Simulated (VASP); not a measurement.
# PrBe3Si (Immm) in VASP: single point with PBE

Aim: the single point of PrBe3Si with PBE.

Program: VASP 6.6.1. These are calculated values, not measurements. Logs are shortened: lines on timing, memory, paths and dates and some standing lists are left out, and cuts for length are marked.

## (1) The cell of the first run

Symmetry: Immm, No. 71, orthorhombic system. Conventional cell: a = 5.323 Å, b = 5.578 Å, c = 6.219 Å, α = 90.00°, β = 90.00°, γ = 90.00°. Within 3.7 Å of Pr (site symmetry mmm) lie 2 Si at 2.79 Å and 10 Be at 2.85 to 3.49 Å. Within 2.7 Å of Be (site symmetry mm2) lie 1 Be at 2.03 Å and 1 Si at 2.09 Å. Be (site symmetry mmm) has 2 Si at 2.66 Å and 8 Be at 2.97 to 3.39 Å and 2 Pr at 3.11 Å within 3.5 Å. Within 2.8 Å of Si (site symmetry mmm) lie 4 Be at 2.09 to 2.66 Å and 2 Pr at 2.79 Å.

## (2) Single point, PBE

Input file INCAR:

```
SYSTEM = PrBe3Si
  PREC = Accurate
  ENCUT = 600
  EDIFF = 1E-6
  ISMEAR = 0
  SIGMA = 0.2
  LREAL = .FALSE.
  LASPH = .TRUE.
  NELM = 200
  ALGO = Normal
  ISIF = 2
  LWAVE = .FALSE.
  LCHARG = .FALSE.
  GGA = PE
  NBANDS = 20
  GGA_COMPAT = .FALSE.
  LMAXMIX = 6
```

Input file KPOINTS:

```
regular mesh
0
G
  4 4 4
  0 0 0
```

Input file POSCAR:

```
PrBe3Si
1.0
   -2.6612624794      2.7891670738      3.1092887885
    2.6612624794     -2.7891670738      3.1092887885
    2.6612624794      2.7891670738     -3.1092887885
Pr Be Si
1 3 1
Direct
    0.5000000000      0.5000000000      0.0000000000
    0.3364619800      0.8364619800      0.5000000000
    0.6635380200      0.1635380200      0.5000000000
    0.0000000000      0.0000000000      0.0000000000
    0.0000000000      0.5000000000      0.5000000000
```

Potentials or basis: VASP PAW PBE potentials, release 64 (Pr, Be, Si).

Started as:

```bash
$ cat potpaw_PBE.64/Pr/POTCAR potpaw_PBE.64/Be/POTCAR potpaw_PBE.64/Si/POTCAR > POTCAR
$ mpirun -np 1 vasp_std > vasp.out
```

OUTCAR:

```text
SYSTEM = PrBe3Si
   PREC = Accurate
   ENCUT = 600
   EDIFF = 1E-6
   ISMEAR = 0
   LREAL = .FALSE.
   LASPH = .TRUE.
   NELM = 200
   ISIF = 2
   GGA = PE

 ion  position               nearest neighbor table
   1  0.500  0.500  0.000-   5 2.79   5 2.79   2 2.85   3 2.85   2 2.85   3 2.85
   2  0.336  0.836  0.500-   3 2.03   5 2.09   1 2.85   1 2.85
   3  0.664  0.164  0.500-   2 2.03   5 2.09   1 2.85   1 2.85
   4  0.000  0.000  0.000-   5 2.66   5 2.66
   5  0.000  0.500  0.500-   2 2.09   3 2.09   4 2.66   4 2.66   1 2.79   1 2.79

  LATTYP: Found a body centered orthorhombic cell.
 ALAT       =     5.3225249588
 B/A-ratio  =     1.0480616232
 C/A-ratio  =     1.1683510411

  Lattice vectors:

 A1 = (  -2.6612624794,   2.7891670738,   3.1092887885)
 A2 = (   2.6612624794,  -2.7891670738,   3.1092887885)
 A3 = (   2.6612624794,   2.7891670738,  -3.1092887885)

Analysis of symmetry for initial positions (statically):
=====================================================================
 Subroutine PRICEL returns:
 Original cell was already a primitive cell.

 Routine SETGRP: Setting up the symmetry group for a
 body centered orthorhombic supercell.

 Subroutine GETGRP returns: Found  8 space group operations
 (whereof  8 operations were pure point group operations)
 out of a pool of  8 trial point group operations.

The static configuration has the point symmetry D_2h.

Analysis of symmetry for dynamics (positions and initial velocities):
=====================================================================
 Subroutine PRICEL returns:
 Original cell was already a primitive cell.

 Routine SETGRP: Setting up the symmetry group for a
 body centered orthorhombic supercell.

 Subroutine GETGRP returns: Found  8 space group operations
 (whereof  8 operations were pure point group operations)
 out of a pool of  8 trial point group operations.

The dynamic configuration has the point symmetry D_2h.

 Subroutine INISYM returns: Found  8 space group operations
 (whereof  8 operations are pure point group operations),
 and found     1 'primitive' translations

----------------------------------------------------------------------------------------

                                     Primitive cell

  volume of cell :      92.3173

  direct lattice vectors                    reciprocal lattice vectors
    -2.661262479  2.789167074  3.109288788     0.000000000  0.179264987  0.160808479
     2.661262479 -2.789167074  3.109288788     0.187880754  0.000000000  0.160808479
     2.661262479  2.789167074 -3.109288788     0.187880754  0.179264987  0.000000000

  length of vectors
     4.952721244  4.952721244  4.952721244     0.240822139  0.247302536  0.259682716

  position of ions in fractional coordinates (direct lattice)
     0.500000000  0.500000000  0.000000000
     0.336461980  0.836461980  0.500000000
     0.663538020  0.163538020  0.500000000
     0.000000000  0.000000000  0.000000000
     0.000000000  0.500000000  0.500000000

  ion indices of the primitive-cell ions
   primitive index   ion index
                 1           1
                 2           2
                 3           3
                 4           4
                 5           5

----------------------------------------------------------------------------------------

 KPOINTS: regular mesh

Automatic generation of k-mesh.
 Grid dimensions read from file:
 generate k-points for:    4    4    4

 Generating k-lattice:

  Cartesian coordinates                     Fractional coordinates (reciprocal lattice)
     0.000000000  0.044816247  0.040202120     0.250000000 -0.000000000  0.000000000
     0.046970188  0.000000000  0.040202120    -0.000000000  0.250000000  0.000000000
     0.046970188  0.044816247  0.000000000     0.000000000  0.000000000  0.250000000

  Length of vectors
     0.060205535  0.061825634  0.064920679

  Shift w.r.t. Gamma in fractional coordinates (k-lattice)
     0.000000000  0.000000000  0.000000000

 Subroutine IBZKPT returns following result:
 ===========================================

 Found     18 irreducible k-points:

 Following reciprocal coordinates:
            Coordinates               Weight
  0.000000  0.000000  0.000000      1.000000
  0.250000  0.000000  0.000000      4.000000
  0.500000  0.000000  0.000000      2.000000
  0.000000  0.250000  0.000000      4.000000
  0.250000  0.250000  0.000000      8.000000
  0.500000  0.250000 -0.000000      8.000000
[... 10 lines left out ...]
 -0.250000 -0.250000  0.250000      2.000000
  0.500000  0.500000  0.500000      1.000000
   k-points           NKPTS =     18   k-points in BZ     NKDIM =     18   number of bands    NBANDS=     20
   number of dos      NEDOS =    301   number of ions     NIONS =      5
   total plane-waves  NPLWV =  64000
   dimension x,y,z NGX =    40 NGY =   40 NGZ =   40
   dimension x,y,z NGXF=    80 NGYF=   80 NGZF=   80
   ions per type =               1   3   1
   NGX,Y,Z   is equivalent  to a cutoff of  13.43, 13.43, 13.43 a.u.
   NGXF,Y,Z  is equivalent  to a cutoff of  26.85, 26.85, 26.85 a.u.
 SYSTEM =  PrBe3Si
   PREC   = accura    normal or accurate (medium, high low for compatibility)
   ISTART =      0    job   : 0-new  1-cont  2-samecut
   ICHARG =      2    charge: 1-file 2-atom 10-const
   ISPIN  =      1    spin polarized calculation?
   LNONCOLLINEAR =      F non collinear calculations
   LSORBIT =      F    spin-orbit coupling
   LASPH  =      T    aspherical Exc in radial PAW
   ENCUT  =  600.0 eV  44.10 Ry    6.64 a.u.   9.89  9.89  9.89*2*pi/ulx,y,z
   NELM   =    200;   NELMIN=  2; NELMDL= -5     # of ELM steps
   EDIFF  = 0.1E-05   stopping-criterion for ELM
   LREAL  =      F    real-space projection
   EDIFFG = 0.1E-04   stopping-criterion for IOM
   NSW    =      0    number of steps for IOM
   IBRION =     -1    ionic relax: 0-MD 1-quasi-New 2-CG
   NFREE  =      0    steps in history (QN), initial steepest desc. (CG)
   ISIF   =      2    stress and relaxation
   ISYM   =      2    0-nonsym 1-usesym 2-fastsym
   POTIM  = 0.5000    time-step for ionic-motion
   TEBEG  =    0.0;   TEEND  =   0.0 temperature during run
   PSTRESS=    0.0 pullay stress
   NELECT =      23.0000    total number of electrons
   NUPDOWN=      -1.0000    fix difference up-down
   EMIN   =  10.00;   EMAX   =-10.00  energy-range for DOS
   EFERMI =   0.00;   METHOD = LEGACY
   ISMEAR =     0;   SIGMA  =   0.20  broadening in eV -4-tet -1-fermi 0-gaus
   EFERMI_NEDOS =   21; number of points for ismear=-14 and -15
   IALGO  =     38    algorithm
   IMIX   =      4    mixing-type and parameters
     AMIX     =   0.40;   BMIX     =  1.00
     AMIX_MAG =   1.60;   BMIX_MAG =  1.00
  volume/ion in A,a.u.               =      18.46       124.60
  Fermi-wavevector in a.u.,A,eV,Ry     =   1.030124  1.946653 14.437908  1.061156
  Thomas-Fermi vector in A             =   2.164207
   LORBIT       =      0    0 simple, 1 ext, 2 COOP (PROOUT), +10 PAW based schemes
   GGA     = PE    functional components
   LHFCALC =     F    Hartree Fock is set to
   AEXX    =    0.0000 exact exchange contribution
   IVDW    =     0    specifies the selected vdW correction
   LEPSILON=     F    determine dielectric tensor
   LRPA    =     F    only Hartree local field effects (RPA)
 non-spin polarized calculation
 Gauss-broadening in eV      SIGMA  =   0.20
  energy-cutoff  :      600.00
  volume of cell :       92.32
 maximum number of plane-waves:      3122
   NGX = 19   NGY = 19   NGZ = 19

 number of electron      23.0000000 magnetization

 Free energy of the ion-electron system (eV)
  ---------------------------------------------------
  ext. energy  EPLUGINS =         0.00000000
  ---------------------------------------------------
  free energy    TOTEN  =       -18.58417203 eV

  energy without entropy =      -18.28455213  energy(sigma->0) =      -18.43436208

 E-fermi :   4.7735     XC(G=0):  -9.5035

 val. band max:        4.7711480844   @ k =   0.5000   0.0000   0.0000
 cond. band min:       4.7745476140   @ k =  -0.2500   0.5000   0.2500
 fundamental gap:      0.0033995296
 Fermi energy:         4.7735027553

 k-point     1 :       0.0000    0.0000    0.0000
  band No.  band energies     occupation
      1     -30.9049      2.00000
      2     -13.0565      2.00000
      3     -13.0161      2.00000
      4     -12.9819      2.00000
      5      -4.0540      2.00000
      6       0.8370      2.00000
[... 12 lines left out ...]
     19       5.4944      0.00000
     20       5.6575      0.00000

 k-point     2 :       0.2500    0.0000    0.0000
  band No.  band energies     occupation
      1     -30.9036      2.00000
      2     -13.1015      2.00000
      3     -13.0262      2.00000
      4     -12.9937      2.00000
      5      -3.5554      2.00000
      6       0.1711      2.00000
[... 12 lines left out ...]
     19       5.6175      0.00000
     20       6.2663      0.00000

 k-point     3 :       0.5000    0.0000    0.0000
  band No.  band energies     occupation
      1     -30.9022      2.00000
      2     -13.1505      2.00000
      3     -13.0363      2.00000
      4     -12.9999      2.00000
      5      -2.8425      2.00000
      6      -0.5819      2.00000
[... 12 lines left out ...]
     19       5.9866      0.00000
     20       6.6449      0.00000

 k-point     4 :       0.0000    0.2500    0.0000
  band No.  band energies     occupation
      1     -30.9038      2.00000
      2     -13.0675      2.00000
      3     -13.0475      2.00000
      4     -12.9921      2.00000
      5      -3.7503      2.00000
      6       0.1228      2.00000
[... 12 lines left out ...]
     19       6.0616      0.00000
     20       6.5268      0.00000

 k-point     5 :       0.2500    0.2500    0.0000
  band No.  band energies     occupation
      1     -30.9024      2.00000
      2     -13.1127      2.00000
      3     -13.0566      2.00000
      4     -13.0036      2.00000
      5      -3.1935      2.00000
      6      -0.1513      2.00000
[... 12 lines left out ...]
     19       5.9268      0.00000
     20       6.2340      0.00000

 k-point     6 :       0.5000    0.2500   -0.0000
  band No.  band energies     occupation
      1     -30.9021      2.00000
      2     -13.1418      2.00000
      3     -13.0450      2.00000
      4     -13.0099      2.00000
      5      -2.8446      2.00000
      6       0.0556      2.00000
[... 12 lines left out ...]
     19       6.1613      0.00000
     20       6.4944      0.00000

 k-point     7 :      -0.2500    0.2500    0.0000
  band No.  band energies     occupation
      1     -30.9035      2.00000
      2     -13.1013      2.00000
      3     -13.0324      2.00000
      4     -12.9977      2.00000
      5      -3.5029      2.00000
      6       0.5727      2.00000
[... 12 lines left out ...]
     19       5.6930      0.00000
     20       6.0417      0.00000
[... 139 lines left out ...]
 k-point    14 :      -0.2500    0.5000    0.2500
  band No.  band energies     occupation
      1     -30.9016      2.00000
      2     -13.0924      2.00000
      3     -13.0713      2.00000
      4     -13.0240      2.00000
      5      -3.3159      2.00000
      6      -0.0322      2.00000
[... 12 lines left out ...]
     19       5.9308      0.00000
     20       6.6460      0.00000

 k-point    15 :       0.2500   -0.2500    0.2500
  band No.  band energies     occupation
      1     -30.9022      2.00000
      2     -13.1354      2.00000
      3     -13.0368      2.00000
      4     -13.0136      2.00000
      5      -3.0248      2.00000
      6       0.6233      2.00000
[... 12 lines left out ...]
     19       6.3993      0.00000
     20       7.4245      0.00000

 k-point    16 :       0.5000   -0.2500    0.2500
  band No.  band energies     occupation
      1     -30.9014      2.00000
      2     -13.1264      2.00000
      3     -13.0487      2.00000
      4     -13.0269      2.00000
      5      -3.0457      2.00000
      6      -0.1865      2.00000
[... 12 lines left out ...]
     19       5.9860      0.00000
     20       6.9227      0.00000

 k-point    17 :      -0.2500   -0.2500    0.2500
  band No.  band energies     occupation
      1     -30.9028      2.00000
      2     -13.0812      2.00000
      3     -13.0382      2.00000
      4     -13.0186      2.00000
      5      -3.5740      2.00000
      6      -0.1855      2.00000
[... 12 lines left out ...]
     19       6.1693      0.00000
     20       6.4446      0.00000

 k-point    18 :       0.5000    0.5000    0.5000
  band No.  band energies     occupation
      1     -30.9006      2.00000
      2     -13.1064      2.00000
      3     -13.0610      2.00000
      4     -13.0490      2.00000
      5      -3.2339      2.00000
      6       0.3079      2.00000
[... 12 lines left out ...]
     19       6.7439      0.00000
     20       7.0099      0.00000

------------------------ aborting loop because EDIFF is reached ----------------------------------------

  FORCE on cell =-STRESS in cart. coord.  units (eV):
  Direction    XX          YY          ZZ          XY          YZ          ZX
  --------------------------------------------------------------------------------------
  -------------------------------------------------------------------------------------
  Total       -2.9033705     -2.8881511     -0.0449876      0.0000000      0.0000000      0.0000000
  in kB      -50.3883056    -50.1241704     -0.7807641      0.0000000      0.0000000      0.0000000
  external PRESSURE =     -33.7644134 kB  Pullay stress =       0.0000000 kB

 VOLUME and BASIS-vectors are now :
 -----------------------------------------------------------------------------
  energy-cutoff  :      600.00
  volume of cell :       92.32
      direct lattice vectors                 reciprocal lattice vectors
    -2.661262479  2.789167074  3.109288788     0.000000000  0.179264987  0.160808479
     2.661262479 -2.789167074  3.109288788     0.187880754  0.000000000  0.160808479
     2.661262479  2.789167074 -3.109288788     0.187880754  0.179264987  0.000000000

 POSITION                                       TOTAL-FORCE (eV/Angst)
 -----------------------------------------------------------------------------------
      0.00000      0.00000      3.10929        -0.000000     -0.000000     -0.000000
      2.66126      0.00000      2.09231        -0.000000      0.000000     -0.003800
      0.00000      2.78917      1.01697         0.000000     -0.000000      0.003800
      0.00000      0.00000      0.00000        -0.000000     -0.000000     -0.000000
      2.66126      0.00000      0.00000        -0.000000     -0.000000      0.000000
 -----------------------------------------------------------------------------------
    total drift:                               -0.000000     -0.000000      0.000000

  FREE ENERGIE OF THE ION-ELECTRON SYSTEM (eV)
  ---------------------------------------------------
  free  energy   TOTEN  =       -18.5841720348 eV

  energy  without entropy=      -18.2845521263  energy(sigma->0) =      -18.43436208
```

It took 2.3 min on 1 thread of Intel Xeon 8259CL, shared host; peak memory 0.27 GiB.

Results:

```yaml
Free_energy: -18.5842 eV
Pressure: -3.4 GPa
Largest_force: 0.004 eV/Å
```

Forces on the atoms (eV/Å):
```
Pr   0.000  0.000  0.000
Be   0.000  0.000 -0.004
Be   0.000  0.000  0.004
Be   0.000  0.000  0.000
Si   0.000  0.000  0.000
```

Caveat: the k points lie up to 0.41 Å⁻¹ apart; spin-orbit coupling is left out, which moves the levels of the heavy elements; without U or exact exchange the f levels are misplaced, which can close gaps and shift moments and volumes.
